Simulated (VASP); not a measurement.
# Sr2AlO (P-3m1) in VASP: a series of runs, part 2 of 2

VASP 6.6.1. Earlier steps stand in the parts before.

## Step 5: Relaxation of cell and atoms, PBE

Input file INCAR:

```
SYSTEM = Sr2AlO
ALGO     = Normal         ! electronic algorithm
EDIFF    = 1E-7           ! SCF threshold, eV
EDIFFG   = -0.04          ! ionic threshold
ENCUT    = 600            ! plane-wave cutoff, eV
GGA      = PE             ! functional
GGA_COMPAT= .FALSE.      
IBRION   = 2              ! ionic algorithm
ISIF     = 3              ! what is computed and relaxed
ISMEAR   = 0              ! smearing method
LASPH    = .TRUE.         ! aspherical terms in the spheres
LCHARG   = .FALSE.        ! write CHGCAR
LREAL    = .FALSE.        ! projectors in reciprocal space
LWAVE    = .FALSE.        ! write WAVECAR
NELM     = 120            ! most SCF steps
NELMIN   = 4            
NSW      = 90             ! ionic steps
PREC     = Accurate       ! precision mode
SIGMA    = 0.1            ! smearing width, eV
```

Input file KPOINTS:

```
k-points
0
G
  6 6 2
  0 0 0
```

Input file POSCAR:

```
Sr2AlO
1.0
    3.7230736715      0.0000000000      0.0000000000
   -1.8615368357      3.2242763797      0.0000000000
    0.0000000000      0.0000000000      7.9339288787
Sr Al O
2 1 1
Direct
    0.3333333333      0.6666666667      0.1818744725
    0.6666666667      0.3333333333      0.8181255275
    0.0000000000      0.0000000000      0.5000000000
    0.0000000000      0.0000000000      0.0000000000
```

Potentials or basis: VASP PAW PBE potentials, release 64 (Sr_sv, Al, O).

Started as:

```bash
> cat potpaw_PBE.64/Sr_sv/POTCAR potpaw_PBE.64/Al/POTCAR potpaw_PBE.64/O/POTCAR > POTCAR
> mpirun -np 1 vasp_std > vasp.out
```

OUTCAR:

```text
SYSTEM = Sr2AlO
   EDIFF = 1E-7
   EDIFFG = -0.04
   ENCUT = 600
   GGA = PE
   IBRION = 2
   ISIF = 3
   ISMEAR = 0
   LASPH = .TRUE.
   LREAL = .FALSE.
   NELM = 120
   NELMIN = 4
   NSW = 90
   PREC = Accurate

 ion  position               nearest neighbor table
   1  0.333  0.667  0.182-   4 2.59   4 2.59   4 2.59   3 3.32   3 3.32   3 3.32   2 3.60   2 3.60
                             2 3.60
   2  0.667  0.333  0.818-   4 2.59   4 2.59   4 2.59   3 3.32   3 3.32   3 3.32   1 3.60   1 3.60
                             1 3.60
   3  0.000  0.000  0.500-   1 3.32   2 3.32   1 3.32   2 3.32   2 3.32   1 3.32
   4  0.000  0.000  0.000-   1 2.59   2 2.59   1 2.59   2 2.59   2 2.59   1 2.59

  LATTYP: Found a hexagonal cell.
 ALAT       =     3.7230736715
 C/A-ratio  =     2.1310158162

  Lattice vectors:

 A1 = (   3.7230736715,   0.0000000000,   0.0000000000)
 A2 = (  -1.8615368357,   3.2242763797,   0.0000000000)
 A3 = (   0.0000000000,   0.0000000000,   7.9339288787)

Analysis of symmetry for initial positions (statically):
=====================================================================
 Subroutine PRICEL returns:
 Original cell was already a primitive cell.

 Routine SETGRP: Setting up the symmetry group for a
 hexagonal supercell.

 Subroutine GETGRP returns: Found 12 space group operations
 (whereof 12 operations were pure point group operations)
 out of a pool of 24 trial point group operations.

The static configuration has the point symmetry D_3d.

Analysis of symmetry for dynamics (positions and initial velocities):
=====================================================================
 Subroutine PRICEL returns:
 Original cell was already a primitive cell.

 Routine SETGRP: Setting up the symmetry group for a
 hexagonal supercell.

 Subroutine GETGRP returns: Found 12 space group operations
 (whereof 12 operations were pure point group operations)
 out of a pool of 24 trial point group operations.

The dynamic configuration has the point symmetry D_3d.

 Subroutine INISYM returns: Found 12 space group operations
 (whereof 12 operations are pure point group operations),
 and found     1 'primitive' translations

----------------------------------------------------------------------------------------

                                     Primitive cell

  volume of cell :      95.2406

  direct lattice vectors                    reciprocal lattice vectors
     3.723073671  0.000000000  0.000000000     0.268595276  0.155073555  0.000000000
    -1.861536836  3.224276380  0.000000000     0.000000000  0.310147110  0.000000000
     0.000000000  0.000000000  7.933928879     0.000000000  0.000000000  0.126040958

  length of vectors
     3.723073671  3.723073671  7.933928879     0.310147110  0.310147110  0.126040958

  position of ions in fractional coordinates (direct lattice)
     0.333333333  0.666666667  0.181874472
     0.666666667  0.333333333  0.818125528
     0.000000000  0.000000000  0.500000000
     0.000000000  0.000000000  0.000000000

  ion indices of the primitive-cell ions
   primitive index   ion index
                 1           1
                 2           2
                 3           3
                 4           4

----------------------------------------------------------------------------------------

 KPOINTS: k-points

Automatic generation of k-mesh.
 Grid dimensions read from file:
 generate k-points for:    6    6    2
[... 34 lines left out ...]
  0.333333  0.333333  0.500000      2.000000
   k-points           NKPTS =     14   k-points in BZ     NKDIM =     14   number of bands    NBANDS=     18
   number of dos      NEDOS =    301   number of ions     NIONS =      4
   total plane-waves  NPLWV =  57600
   dimension x,y,z NGX =    30 NGY =   30 NGZ =   64
   dimension x,y,z NGXF=    60 NGYF=   60 NGZF=  128
   ions per type =               2   1   1
   NGX,Y,Z   is equivalent  to a cutoff of  13.40, 13.40, 13.41 a.u.
   NGXF,Y,Z  is equivalent  to a cutoff of  26.79, 26.79, 26.82 a.u.
 SYSTEM =  Sr2AlO
   PREC   = accura    normal or accurate (medium, high low for compatibility)
   ISTART =      0    job   : 0-new  1-cont  2-samecut
   ICHARG =      2    charge: 1-file 2-atom 10-const
   ISPIN  =      1    spin polarized calculation?
   LNONCOLLINEAR =      F non collinear calculations
   LSORBIT =      F    spin-orbit coupling
   LASPH  =      T    aspherical Exc in radial PAW
   ENCUT  =  600.0 eV  44.10 Ry    6.64 a.u.   7.44  7.44 15.85*2*pi/ulx,y,z
   NELM   =    120;   NELMIN=  4; NELMDL= -5     # of ELM steps
   EDIFF  = 0.1E-06   stopping-criterion for ELM
   LREAL  =      F    real-space projection
   EDIFFG = -.4E-01   stopping-criterion for IOM
   NSW    =     90    number of steps for IOM
   IBRION =      2    ionic relax: 0-MD 1-quasi-New 2-CG
   NFREE  =      1    steps in history (QN), initial steepest desc. (CG)
   ISIF   =      3    stress and relaxation
   ISYM   =      2    0-nonsym 1-usesym 2-fastsym
   POTIM  = 0.5000    time-step for ionic-motion
   TEBEG  =    0.0;   TEEND  =   0.0 temperature during run
   PSTRESS=    0.0 pullay stress
   NELECT =      29.0000    total number of electrons
   NUPDOWN=      -1.0000    fix difference up-down
   EMIN   =  10.00;   EMAX   =-10.00  energy-range for DOS
   EFERMI =   0.00;   METHOD = LEGACY
   ISMEAR =     0;   SIGMA  =   0.10  broadening in eV -4-tet -1-fermi 0-gaus
   EFERMI_NEDOS =   21; number of points for ismear=-14 and -15
   IALGO  =     38    algorithm
   IMIX   =      4    mixing-type and parameters
     AMIX     =   0.40;   BMIX     =  1.00
     AMIX_MAG =   1.60;   BMIX_MAG =  1.00
  volume/ion in A,a.u.               =      23.81       160.68
  Fermi-wavevector in a.u.,A,eV,Ry     =   1.101370  2.081288 16.504097  1.213017
  Thomas-Fermi vector in A             =   2.237797
   LORBIT       =      0    0 simple, 1 ext, 2 COOP (PROOUT), +10 PAW based schemes
   GGA     = PE    functional components
   LHFCALC =     F    Hartree Fock is set to
   AEXX    =    0.0000 exact exchange contribution
   IVDW    =     0    specifies the selected vdW correction
   LEPSILON=     F    determine dielectric tensor
   LRPA    =     F    only Hartree local field effects (RPA)
 conjugate gradient relaxation of ions
 non-spin polarized calculation
 Gauss-broadening in eV      SIGMA  =   0.10
  energy-cutoff  :      600.00
  volume of cell :       95.24
 maximum number of plane-waves:      3217
 NGX is ok and might be reduce to    30
   NGX = 15   NGY = 15   NGZ = 31

--------------------------------------- Ionic step        1  -------------------------------------------

 number of electron      28.9999999 magnetization

 Free energy of the ion-electron system (eV)
  ---------------------------------------------------
  ext. energy  EPLUGINS =         0.00000000
  ---------------------------------------------------
  free energy    TOTEN  =       -16.67522660 eV

  energy without entropy =      -16.66392066  energy(sigma->0) =      -16.66957363

------------------------ aborting loop because EDIFF is reached ----------------------------------------

  FORCE on cell =-STRESS in cart. coord.  units (eV):
  Direction    XX          YY          ZZ          XY          YZ          ZX
  --------------------------------------------------------------------------------------
  -------------------------------------------------------------------------------------
  Total        0.3716032      0.3716032      3.3285589      0.0000000      0.0000000     -0.0000000
  in kB        6.2512639      6.2512639     55.9944043      0.0000000      0.0000000     -0.0000000
  external PRESSURE =      22.8323107 kB  Pullay stress =       0.0000000 kB
[... 63 lines left out ...]
--------------------------------------- Ionic step        3  -------------------------------------------

 number of electron      29.0000006 magnetization

 E-fermi :   3.5866     XC(G=0):  -8.9862

 val. band max:        3.5226148965   @ k =   0.3333   0.0000   0.0000
 cond. band min:       3.6017240884   @ k =   0.3333   0.1667   0.0000
 fundamental gap:      0.0791091919
 Fermi energy:         3.5866175235

 k-point     1 :       0.0000    0.0000    0.0000
  band No.  band energies     occupation
      1     -32.1267      2.00000
      2     -32.0752      2.00000
      3     -15.4381      2.00000
      4     -13.9664      2.00000
      5     -13.9376      2.00000
      6     -13.9376      2.00000
[... 358 lines left out ...]
--------------------------------------- Ionic step        5  -------------------------------------------

 number of electron      29.0000002 magnetization

 Free energy of the ion-electron system (eV)
  ---------------------------------------------------
  ext. energy  EPLUGINS =         0.00000000
  ---------------------------------------------------
  free energy    TOTEN  =       -16.75174202 eV

  energy without entropy =      -16.73475855  energy(sigma->0) =      -16.74325028

 E-fermi :   3.6759     XC(G=0):  -9.0446

 val. band max:        3.6591741700   @ k =   0.0000   0.0000   0.0000
 cond. band min:       3.6819034590   @ k =   0.3333   0.1667   0.0000
 fundamental gap:      0.0227292890
 Fermi energy:         3.6758733245

 k-point     1 :       0.0000    0.0000    0.0000
  band No.  band energies     occupation
      1     -32.0322      2.00000
      2     -31.9790      2.00000
      3     -15.4374      2.00000
      4     -13.8643      2.00000
      5     -13.8231      2.00000
      6     -13.8231      2.00000
[... 314 lines left out ...]
  FREE ENERGIE OF THE ION-ELECTRON SYSTEM (eV)
  ---------------------------------------------------
  free  energy   TOTEN  =       -16.7517420176 eV

  energy  without entropy=      -16.7347585494  energy(sigma->0) =      -16.74325028

 reached required accuracy - stopping structural energy minimisation
```

It took 4.9 min on 1 thread of Intel Xeon 8259CL, shared host; peak memory 0.26 GiB.

What came out:

| Quantity | Value |
| --- | --- |
| Free energy | -16.7517 eV |
| Relaxed volume | 24.68 Å³/atom |
| Relaxed cell | a = 3.701 Å, b = 3.701 Å, c = 8.322 Å, α = 90.00°, β = 90.00°, γ = 120.00° |
| Space group after relaxing (to 0.1 Å) | P-3m1 (No. 164) |
| Energy gained by relaxing | 19.1 meV/atom |
| Ionic steps | 5 |
| Pressure after relaxing | 0.0 GPa |
| Largest force after relaxing | 0.035 eV/Å |
| Band gap on the k mesh | zero (an odd number of electrons rules out a gap without spin polarisation) |

Forces on the atoms (eV/Å):
```
Sr   0.000  0.000 -0.035
Sr   0.000  0.000  0.035
Al   0.000  0.000  0.000
O    0.000  0.000  0.000
```

The path:
```tsv
step	energy change (eV)	largest force (eV/Å)	pressure (GPa)	volume (Å³)
1	0.0000	0.1692	2.28	95.24
2	-0.0699	0.0662	-0.40	99.95
3	-0.0700	0.0763	-0.49	100.15
4	-0.0754	0.0517	-0.18	99.31
5	-0.0765	0.0348	0.04	98.72
```

Final structure:
```yaml
crystal:
  lattice:
    - [3.70117, 0.00000, 0.00000]
    - [-1.85058, 3.20530, 0.00000]
    - [0.00000, 0.00000, 8.32165]
  atoms:
    - { symbol: Sr, position: [0.33333, 0.66667, 0.18228] }
    - { symbol: Sr, position: [0.66667, 0.33333, 0.81772] }
    - { symbol: Al, position: [0.00000, 0.00000, 0.50000] }
    - { symbol: O, position: [0.00000, 0.00000, 0.00000] }
```

Caveat: the k points lie up to 0.38 Å⁻¹ apart in the final cell, too coarse for converged energies and pressures of a metal; an odd number of electrons without spin polarisation forces a metal; a magnetic or distorted state may lie lower.

## Step 6: Overview

| task | cell | smearing | gap on the mesh (eV) | pressure (GPa) | largest force (eV/Å) |
| --- | --- | --- | --- | --- | --- |
| single point | a = 3.925, b = 3.925, c = 14.888 Å, angles 90.0, 90.0, 120.0°, 8 atoms, atomic positions A | gaussian 0.1 eV | none | 2.3 | 0.14 |
| single point | a = 3.816, b = 3.816, c = 16.261 Å, angles 90.0, 90.0, 120.0°, 8 atoms, atomic positions B | gaussian 0.2 eV | none | 0.1 | 0.17 |
| single point | a = 3.846, b = 3.846, c = 16.112 Å, angles 90.0, 90.0, 120.0°, 8 atoms, atomic positions C | gaussian 0.1 eV | none | 0.1 | 0.05 |
| relaxation of cell and atoms | relaxed from a = 3.723, b = 3.723, c = 7.934 Å, angles 90.0, 90.0, 120.0°, 4 atoms, atomic positions D | gaussian 0.1 eV | none | 0.0 | 0.03 |

Alike in all rows: level PBE; potentials or basis VASP PAW PBE potentials, release 64 (Sr_sv, Al, O); no spin polarisation; k mesh 6 × 6 × 2; cutoff (eV) 600.

Caveats: some runs use coarse meshes; an odd number of electrons without spin polarisation forces a metal (at least some runs); a magnetic or distorted state may lie lower (at least some runs).

Absolute energies hang on the potentials; compare differences alone.
